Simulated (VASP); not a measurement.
# GaP (F-43m) in VASP: notebook

GaP is run at these levels: PBE; tasks: single point.

Program: VASP 6.6.1. These are calculated values, not measurements. Logs are shortened: lines on timing, memory, paths and dates and some standing lists are left out, and cuts for length are marked.

**What was measured.**

“Stacking defects in GaP nanowires: Electronic structure and optical properties”, 2018, arxiv:1810.01194 quotes, for a bulk crystal of GaP at 10 K: band gap 2.34 eV (indirect).

The runs below are set against these values where they give the same quantity.

**1. The cell of the first run**

Symmetry: F-43m, No. 216, cubic system. Conventional cell: a = 5.614 Å, b = 5.614 Å, c = 5.614 Å, α = 90.00°, β = 90.00°, γ = 90.00°. Ga (site symmetry -43m) has 4 P at 2.43 Å within 3.2 Å. P (site symmetry -43m) has 4 Ga at 2.43 Å within 3.2 Å.

**2. Single point, PBE (22.12 Å³/atom)**

Input file INCAR:

```
SYSTEM = GaP
PREC = Accurate ; ENCUT = 500
EDIFF = 1E-6 ; ISMEAR = 0
SIGMA = 0.02 ; LREAL = .False.
LASPH = .True. ; NELM = 120
ALGO = Normal ; ISIF = 2
LWAVE = .False. ; LCHARG = .True.
GGA = PE ; LELF = .True.
LVHAR = .True. ; NBANDS = 16
GGA_COMPAT = .False.
```

Input file KPOINTS:

```
Automatic mesh
0
Gamma
  8 8 8
  0 0 0
```

Input file POSCAR:

```
GaP
1.0
    0.0000000000      2.8069738999      2.8069738999
    2.8069738999      0.0000000000      2.8069738999
    2.8069738999      2.8069738999      0.0000000000
Ga P
1 1
Direct
    0.0000000000      0.0000000000      0.0000000000
    0.2500000000      0.2500000000      0.2500000000
```

Potentials or basis: VASP PAW PBE potentials, release 64 (Ga_d, P).

Run with:

```bash
$ cat potpaw_PBE.64/Ga_d/POTCAR potpaw_PBE.64/P/POTCAR > POTCAR
$ mpirun -np 1 vasp_std > vasp.out
```

OUTCAR:

```text
SYSTEM = GaP
   PREC = Accurate
   ENCUT = 500
   EDIFF = 1E-6
   ISMEAR = 0
   LREAL = .False.
   LASPH = .True.
   NELM = 120
   ISIF = 2
   GGA = PE

 ion  position               nearest neighbor table
   1  0.000  0.000  0.000-   2 2.43   2 2.43   2 2.43   2 2.43
   2  0.250  0.250  0.250-   1 2.43   1 2.43   1 2.43   1 2.43

  LATTYP: Found a face centered cubic cell.
 ALAT       =     5.6139477998

  Lattice vectors:

 A1 = (   0.0000000000,   2.8069738999,   2.8069738999)
 A2 = (   2.8069738999,   0.0000000000,   2.8069738999)
 A3 = (   2.8069738999,   2.8069738999,   0.0000000000)

Analysis of symmetry for initial positions (statically):
=====================================================================
 Subroutine PRICEL returns:
 Original cell was already a primitive cell.

 Routine SETGRP: Setting up the symmetry group for a
 face centered cubic supercell.

 Subroutine GETGRP returns: Found 24 space group operations
 (whereof 24 operations were pure point group operations)
 out of a pool of 48 trial point group operations.

The static configuration has the point symmetry T_d .

Analysis of symmetry for dynamics (positions and initial velocities):
=====================================================================
 Subroutine PRICEL returns:
 Original cell was already a primitive cell.

 Routine SETGRP: Setting up the symmetry group for a
 face centered cubic supercell.

 Subroutine GETGRP returns: Found 24 space group operations
 (whereof 24 operations were pure point group operations)
 out of a pool of 48 trial point group operations.

The dynamic configuration has the point symmetry T_d .

 Subroutine INISYM returns: Found 24 space group operations
 (whereof 24 operations are pure point group operations),
 and found     1 'primitive' translations

----------------------------------------------------------------------------------------

                                     Primitive cell

  volume of cell :      44.2329

  direct lattice vectors                    reciprocal lattice vectors
     0.000000000  2.806973900  2.806973900    -0.178127770  0.178127770  0.178127770
     2.806973900  0.000000000  2.806973900     0.178127770 -0.178127770  0.178127770
     2.806973900  2.806973900  0.000000000     0.178127770  0.178127770 -0.178127770

  length of vectors
     3.969660558  3.969660558  3.969660558     0.308526347  0.308526347  0.308526347

  position of ions in fractional coordinates (direct lattice)
     0.000000000  0.000000000  0.000000000
     0.250000000  0.250000000  0.250000000

  ion indices of the primitive-cell ions
   primitive index   ion index
                 1           1
                 2           2

----------------------------------------------------------------------------------------

 KPOINTS: Automatic mesh

Automatic generation of k-mesh.
 Grid dimensions read from file:
 generate k-points for:    8    8    8

 Generating k-lattice:

  Cartesian coordinates                     Fractional coordinates (reciprocal lattice)
    -0.022265971  0.022265971  0.022265971     0.125000000  0.000000000  0.000000000
     0.022265971 -0.022265971  0.022265971     0.000000000  0.125000000  0.000000000
     0.022265971  0.022265971 -0.022265971     0.000000000  0.000000000  0.125000000

  Length of vectors
     0.038565793  0.038565793  0.038565793

  Shift w.r.t. Gamma in fractional coordinates (k-lattice)
     0.000000000  0.000000000  0.000000000

 Subroutine IBZKPT returns following result:
 ===========================================

 Found     29 irreducible k-points:

 Following reciprocal coordinates:
            Coordinates               Weight
  0.000000  0.000000  0.000000      1.000000
  0.125000  0.000000  0.000000      8.000000
  0.250000  0.000000  0.000000      8.000000
  0.375000  0.000000  0.000000      8.000000
  0.500000  0.000000  0.000000      4.000000
  0.125000  0.125000  0.000000      6.000000
[... 16 lines left out ...]
  0.500000  0.250000  0.125000     48.000000
 -0.375000  0.250000  0.125000     24.000000
 [... further k-points ...]
   k-points           NKPTS =     29   k-points in BZ     NKDIM =     29   number of bands    NBANDS=     16
   number of dos      NEDOS =    301   number of ions     NIONS =      2
   total plane-waves  NPLWV =  27000
   dimension x,y,z NGX =    30 NGY =   30 NGZ =   30
   dimension x,y,z NGXF=    60 NGYF=   60 NGZF=   60
   ions per type =               1   1
   NGX,Y,Z   is equivalent  to a cutoff of  12.56, 12.56, 12.56 a.u.
   NGXF,Y,Z  is equivalent  to a cutoff of  25.13, 25.13, 25.13 a.u.
 SYSTEM =  GaP
   PREC   = accura    normal or accurate (medium, high low for compatibility)
   ISTART =      0    job   : 0-new  1-cont  2-samecut
   ICHARG =      2    charge: 1-file 2-atom 10-const
   ISPIN  =      1    spin polarized calculation?
   LNONCOLLINEAR =      F non collinear calculations
   LSORBIT =      F    spin-orbit coupling
   LASPH  =      T    aspherical Exc in radial PAW
   ENCUT  =  500.0 eV  36.75 Ry    6.06 a.u.   7.24  7.24  7.24*2*pi/ulx,y,z
   NELM   =    120;   NELMIN=  2; NELMDL= -5     # of ELM steps
   EDIFF  = 0.1E-05   stopping-criterion for ELM
   LREAL  =      F    real-space projection
[... 7 lines left out ...]
   TEBEG  =    0.0;   TEEND  =   0.0 temperature during run
   PSTRESS=    0.0 pullay stress
   NELECT =      18.0000    total number of electrons
   NUPDOWN=      -1.0000    fix difference up-down
   EMIN   =  10.00;   EMAX   =-10.00  energy-range for DOS
   EFERMI =   0.00;   METHOD = LEGACY
   ISMEAR =     0;   SIGMA  =   0.02  broadening in eV -4-tet -1-fermi 0-gaus
   EFERMI_NEDOS =   21; number of points for ismear=-14 and -15
   IALGO  =     38    algorithm
   IMIX   =      4    mixing-type and parameters
     AMIX     =   0.40;   BMIX     =  1.00
     AMIX_MAG =   1.60;   BMIX_MAG =  1.00
  volume/ion in A,a.u.               =      22.12       149.25
  Fermi-wavevector in a.u.,A,eV,Ry     =   1.213158  2.292536 20.024399  1.471752
  Thomas-Fermi vector in A             =   2.348619
   LORBIT       =      0    0 simple, 1 ext, 2 COOP (PROOUT), +10 PAW based schemes
   GGA     = PE    functional components
   LHFCALC =     F    Hartree Fock is set to
   AEXX    =    0.0000 exact exchange contribution
   IVDW    =     0    specifies the selected vdW correction
   LEPSILON=     F    determine dielectric tensor
   LRPA    =     F    only Hartree local field effects (RPA)
 non-spin polarized calculation
 Gauss-broadening in eV      SIGMA  =   0.02
  energy-cutoff  :      500.00
  volume of cell :       44.23
 maximum number of plane-waves:      1158
 NGX is ok and might be reduce to    30

 number of electron      18.0000010 magnetization

 Free energy of the ion-electron system (eV)
  ---------------------------------------------------
  ext. energy  EPLUGINS =         0.00000000
  ---------------------------------------------------
  free energy    TOTEN  =        -9.09338967 eV

  energy without entropy =       -9.09338967  energy(sigma->0) =       -9.09338967

 E-fermi :   3.9377     XC(G=0):  -9.4349

 val. band max:        3.7900353022   @ k =   0.0000   0.0000   0.0000
 cond. band min:       4.8976827153   @ k =   0.0000   0.0000   0.0000
 fundamental gap:      1.1076474132
 Fermi energy:         3.9377049310

 k-point     1 :       0.0000    0.0000    0.0000
  band No.  band energies     occupation
      1     -10.6391      2.00000
      2     -10.6391      2.00000
      3     -10.6391      2.00000
      4     -10.5637      2.00000
      5     -10.5637      2.00000
      6      -8.0705      2.00000
[... 8 lines left out ...]
     15      13.4498      0.00000
     16      13.4498      0.00000

 k-point     2 :       0.1250    0.0000    0.0000
  band No.  band energies     occupation
      1     -10.6479      2.00000
      2     -10.6356      2.00000
      3     -10.6356      2.00000
      4     -10.5637      2.00000
      5     -10.5637      2.00000
      6      -7.8909      2.00000
[... 8 lines left out ...]
     15      12.8752      0.00000
     16      13.0773      0.00000

 k-point     3 :       0.2500    0.0000    0.0000
  band No.  band energies     occupation
      1     -10.6683      2.00000
      2     -10.6282      2.00000
      3     -10.6282      2.00000
      4     -10.5627      2.00000
      5     -10.5627      2.00000
      6      -7.3832      2.00000
[... 8 lines left out ...]
     15      12.6889      0.00000
     16      13.4734      0.00000

 k-point     4 :       0.3750    0.0000    0.0000
  band No.  band energies     occupation
      1     -10.6875      2.00000
      2     -10.6224      2.00000
      3     -10.6224      2.00000
      4     -10.5600      2.00000
      5     -10.5600      2.00000
      6      -6.6885      2.00000
[... 8 lines left out ...]
     15      13.7661      0.00000
     16      13.7661      0.00000

 k-point     5 :       0.5000    0.0000    0.0000
  band No.  band energies     occupation
      1     -10.6952      2.00000
      2     -10.6205      2.00000
      3     -10.6205      2.00000
      4     -10.5583      2.00000
      5     -10.5583      2.00000
      6      -6.2805      2.00000
[... 8 lines left out ...]
     15      15.1846      0.00000
     16      15.1846      0.00000

 k-point     6 :       0.1250    0.1250    0.0000
  band No.  band energies     occupation
      1     -10.6543      2.00000
      2     -10.6323      2.00000
      3     -10.6323      2.00000
      4     -10.5665      2.00000
      5     -10.5614      2.00000
      6      -7.8309      2.00000
[... 8 lines left out ...]
     15      13.4086      0.00000
     16      13.6847      0.00000
[... 267 lines left out ...]
 k-point    21 :       0.5000    0.5000    0.0000
  band No.  band energies     occupation
      1     -10.7254      2.00000
      2     -10.5910      2.00000
      3     -10.5910      2.00000
      4     -10.5881      2.00000
      5     -10.5477      2.00000
      6      -5.4986      2.00000
[... 8 lines left out ...]
     15      15.9843      0.00000
     16      16.4062      0.00000

 k-point    22 :       0.3750    0.2500    0.1250
  band No.  band energies     occupation
      1     -10.6860      2.00000
      2     -10.6192      2.00000
      3     -10.6164      2.00000
      4     -10.5710      2.00000
      5     -10.5570      2.00000
      6      -6.9503      2.00000
[... 8 lines left out ...]
     15      14.5720      0.00000
     16      15.6492      0.00000

 k-point    23 :       0.5000    0.2500    0.1250
  band No.  band energies     occupation
      1     -10.6973      2.00000
      2     -10.6164      2.00000
      3     -10.6096      2.00000
      4     -10.5695      2.00000
      5     -10.5570      2.00000
      6      -6.3000      2.00000
[... 8 lines left out ...]
     15      14.8560      0.00000
     16      16.2119      0.00000

 k-point    24 :      -0.3750    0.2500    0.1250
  band No.  band energies     occupation
      1     -10.7014      2.00000
      2     -10.6160      2.00000
      3     -10.6072      2.00000
      4     -10.5670      2.00000
      5     -10.5582      2.00000
      6      -5.9247      2.00000
[... 8 lines left out ...]
     15      15.4530      0.00000
     16      15.8006      0.00000

 [... further k-points ...]
[... 5 lines left out ...]
  --------------------------------------------------------------------------------------
  -------------------------------------------------------------------------------------
  Total       -1.0958663     -1.0958663     -1.0958663     -0.0000000      0.0000000     -0.0000000
  in kB      -39.6938338    -39.6938338    -39.6938338     -0.0000000      0.0000000     -0.0000000
  external PRESSURE =     -39.6938338 kB  Pullay stress =       0.0000000 kB

 VOLUME and BASIS-vectors are now :
 -----------------------------------------------------------------------------
  energy-cutoff  :      500.00
  volume of cell :       44.23
      direct lattice vectors                 reciprocal lattice vectors
     0.000000000  2.806973900  2.806973900    -0.178127770  0.178127770  0.178127770
     2.806973900  0.000000000  2.806973900     0.178127770 -0.178127770  0.178127770
     2.806973900  2.806973900  0.000000000     0.178127770  0.178127770 -0.178127770

 POSITION                                       TOTAL-FORCE (eV/Angst)
 -----------------------------------------------------------------------------------
      0.00000      0.00000      0.00000        -0.000000      0.000000      0.000000
      1.40349      1.40349      1.40349         0.000000     -0.000000     -0.000000
 -----------------------------------------------------------------------------------
    total drift:                               -0.000000     -0.000000     -0.000000

  FREE ENERGIE OF THE ION-ELECTRON SYSTEM (eV)
  ---------------------------------------------------
  free  energy   TOTEN  =        -9.0933896669 eV

  energy  without entropy=       -9.0933896669  energy(sigma->0) =       -9.09338967
```

Run time: 24 s. Hardware: 1 thread of Intel Xeon (Emerald Rapids), shared host; peak memory 0.17 GiB.

Results:

- Free energy: -9.0934 eV
- Pressure: -4.0 GPa
- Band gap on the k mesh: 1.11 eV

Levels at points of the mesh, in eV from the valence-band top:
```csv
k point,band 5,band 6,band 7,band 8,band 9,band 10,band 11,band 12,band 13,band 14
"(0.00, 0.00, 0.00)",-14.35,-11.86,0.00,0.00,0.00,1.11,3.90,3.90,3.90,8.43
"(0.50, 0.00, 0.00)",-14.35,-10.07,-6.16,-0.99,-0.99,1.41,4.73,4.73,8.08,10.29
"(0.50, 0.50, 0.00)",-14.34,-9.29,-6.36,-2.39,-2.39,1.83,1.88,9.93,9.93,10.42
```

Caveat: the cell stands under tension. A hybrid or GW would open this gap; PBE tends to underestimate it.

(Continued in part 2 of 2.)
